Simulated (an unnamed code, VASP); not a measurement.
## Two plane-wave programs on CdI2

The input POSCAR:

```
CdI2
1.0
    4.2910224396      0.0000000000      0.0000000000
   -2.1455112198      3.7161344409      0.0000000000
    0.0000000000      0.0000000000      7.1761902807
Cd I
1 2
Direct
    0.0000000000      0.0000000000      0.0000000000
    0.3333333333      0.6666666667      0.2387388840
    0.6666666667      0.3333333333      0.7612611160
```

File INCAR.step1:

```
PREC = Accurate
ENCUT = 550
ISMEAR = 0
SIGMA = 0.02
LREAL = False
LASPH = True
NELM = 120
NBANDS = 20
GGA = PE
ALGO = Normal
EDIFF = 1E-5
LWAVE = True
LCHARG = False
GGA_COMPAT = False
```

The input INCAR.step2:

```
PREC = Accurate
ENCUT = 550
EDIFF = 1E-6
ISMEAR = 0
SIGMA = 0.02
LREAL = False
LASPH = True
NELM = 120
ALGO = Normal
ISIF = 2
LWAVE = False
LCHARG = False
METAGGA = R2SCAN
LMIXTAU = True
NBANDS = 20
ISTART = 1
GGA_COMPAT = False
```

KPOINTS

```
regular mesh
0
Gamma
  6 6 4
```

Input for the unnamed code:

```yaml
crystal:
  lattice:
    - [4.2910224396, 0.0, 0.0]
    - [-2.1455112198, 3.7161344409, 0.0]
    - [0.0, 0.0, 7.1761902807]
  atoms:
    - { symbol: Cd, position: [0.0, 0.0, 0.0] }
    - { symbol: I, position: [0.3333333333, 0.6666666667, 0.238738884] }
    - { symbol: I, position: [0.6666666667, 0.3333333333, 0.761261116] }
basis:
  ecutwfc: 500
kpoints:
  mp_grid: { grid: [6, 6, 4] }
  band_path:
    path:
      - [[0.0, 0.0, 0.0], [0.5, 0.0, 0.0], [0.33333333, 0.33333333, 0.0], [0.0, 0.0, 0.0], [0.0, 0.0, 0.5], [0.5, 0.0, 0.5], [0.33333333, 0.33333333, 0.5], [0.0, 0.0, 0.5]]
      - [[0.5, 0.0, 0.5], [0.5, 0.0, 0.0]]
      - [[0.33333333, 0.33333333, 0.5], [0.33333333, 0.33333333, 0.0]]
    npoints: 14
hamiltonian:
  xc: r2scan
scf:
  occupations: { method: gaussian, width: 0.02 }
  n_extra_bands: 7
output:
  forces: true
  stress: true
  eigenvalues: true
  populations: true
  dos: { projected: true, de: 0.02, nscf_kmesh: { grid: [9, 9, 6] } }
  bader: true
```

Alike in both runs: task single point; functional r2SCAN; k mesh 6 × 6 × 4; occupations gaussian, width 0.02 eV; no spin polarisation.

|  | VASP | unnamed code |
| --- | --- | --- |
| version | VASP 6.6.1 | unnamed code |
| potentials or method | VASP PAW PBE potentials, release 64 (Cd, I) | scalar-relativistic, plane waves, PAW |
| plane-wave cutoff (eV) | 550 | 500 |
| valence electrons in the cell | 26 | 54 |

```csv
,VASP,unnamed code,unnamed code less VASP
gap on the k mesh at the Fermi level (eV),2.84,2.86,+0.013
least direct gap on the mesh (eV),3.12,3.13,+0.012
pressure (GPa),0.1,0.0,-0.09
rms of the force components (eV/Å),0.011,0.000,-0.0103
```

VASP's potentials were made for PBE, not for r2SCAN. Atom by atom the forces differ by 0.010 eV/Å (rms over components). VASP's potentials hold 26 valence electrons a cell and the unnamed code's 54, so a difference there can come from the potentials and not from the codes.

Spin-orbit coupling is off throughout.

Run times:

|  | unnamed code | VASP |
| --- | --- | --- |
| wall time | 41 s | not given |
| run on | 1 thread | 1 core |
| processor | Intel Xeon Platinum 8488C (Sapphire Rapids) | Intel Xeon 6975P-C (Granite Rapids) |
| launch command | `dft run input.yaml --threads 1 --pin off --max-ram 2560MiB --backend cpu --events-out ev --progress --plain --runs-dir out` | `mpirun -np 1 vasp_std > vasp.out` |

Each time is that of a single run on a host shared with other jobs, which can slow it. A run may also have computed things that aren't shown. The unnamed code was a development build. These times show the scale of the cost.
